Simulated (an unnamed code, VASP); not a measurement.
**CaF2: VASP beside the unnamed code**

File INCAR:

```
SYSTEM = CaF2
ALGO     = Normal         ! electronic algorithm
EDIFF    = 1E-6           ! SCF threshold, eV
ENCUT    = 600            ! plane-wave cutoff, eV
GGA      = PS             ! functional
GGA_COMPAT= .FALSE.      
ISIF     = 2              ! what is computed and relaxed
ISMEAR   = -1             ! smearing method
LASPH    = .TRUE.         ! aspherical terms in the spheres
LCHARG   = .TRUE.         ! write CHGCAR
LELF     = .TRUE.         ! ELF
LREAL    = .FALSE.        ! projectors in reciprocal space
LVHAR    = .TRUE.       
LWAVE    = .FALSE.        ! write WAVECAR
NBANDS   = 19             ! bands
NELM     = 120            ! most SCF steps
PREC     = Accurate       ! precision mode
SIGMA    = 0.05           ! smearing width, eV
```

The input KPOINTS:

```
k-points
0
G
  7 7 9
  0 0 0
```

File POSCAR:

```
CaF2
1.0
    3.7989151453      0.0000000000      0.0000000000
    0.0000000000      3.7989151453      0.0000000000
    0.0000000000      0.0000000000      3.0626734829
Ca F
1 2
Direct
    0.0000000000      0.0000000000      0.5000000000
    0.5000000000      0.0000000000      0.0000000000
    0.0000000000      0.5000000000      0.0000000000
```

Contents of input.yaml:

```yaml
crystal:
  lattice:
    - [3.7989151453, 0.0, 0.0]
    - [0.0, 3.7989151453, 0.0]
    - [0.0, 0.0, 3.0626734829]
  atoms:
    - { symbol: Ca, position: [0.0, 0.0, 0.5] }
    - { symbol: F, position: [0.5, 0.0, 0.0] }
    - { symbol: F, position: [0.0, 0.5, 0.0] }
hamiltonian:
  xc: pbesol
  pseudopotentials: { kind: paw }
kpoints:
  mp_grid: { grid: [7, 7, 9] }
scf:
  occupations: { method: fermi_dirac, width: 0.05 }
output:
  forces: true
  stress: true
  eigenvalues: true
```

Alike in both runs: task single point; functional PBEsol; k mesh 7 × 7 × 9; occupations fermi-dirac, width 0.05 eV; no spin polarisation.

|  | VASP | unnamed code |
| --- | --- | --- |
| version | VASP 6.6.1 | unnamed code |
| potentials or method | VASP PAW PBE potentials, release 64 (Ca_sv, F) | unnamed-code PAW |
| plane-wave cutoff (eV) | 600 | 420 |
| valence electrons in the cell | 24 | 24 |

|  | VASP | unnamed code | unnamed code less VASP |
| --- | --- | --- | --- |
| gap on the k mesh at the Fermi level (eV) | 5.09 | 5.10 | +0.011 |
| least direct gap on the mesh (eV) | 5.61 | 5.62 | +0.011 |
| pressure (GPa) | -6.1 | -6.2 | -0.08 |
| traceless stress, the component that is largest in VASP (GPa) | -0.33 | -0.43 | -0.099 |

VASP's potentials were made for PBE, not for PBEsol.

Noted on the unnamed code's run: odd divisions of the mesh miss points on the zone boundary, where band edges often lie, so the gap on the mesh can be too wide.

Run times:

- unnamed code: 1.4 s of wall time on 2 threads of an Intel Xeon at 2.7 GHz, started by `dft run input.yaml --threads 2 --pin off --max-ram 5632MiB --backend cpu --events-out ev --progress --plain --runs-dir out`.

Each time is that of a single run on a host shared with other jobs, which can slow it. A run may also have computed things that aren't shown. The unnamed code was a development build.
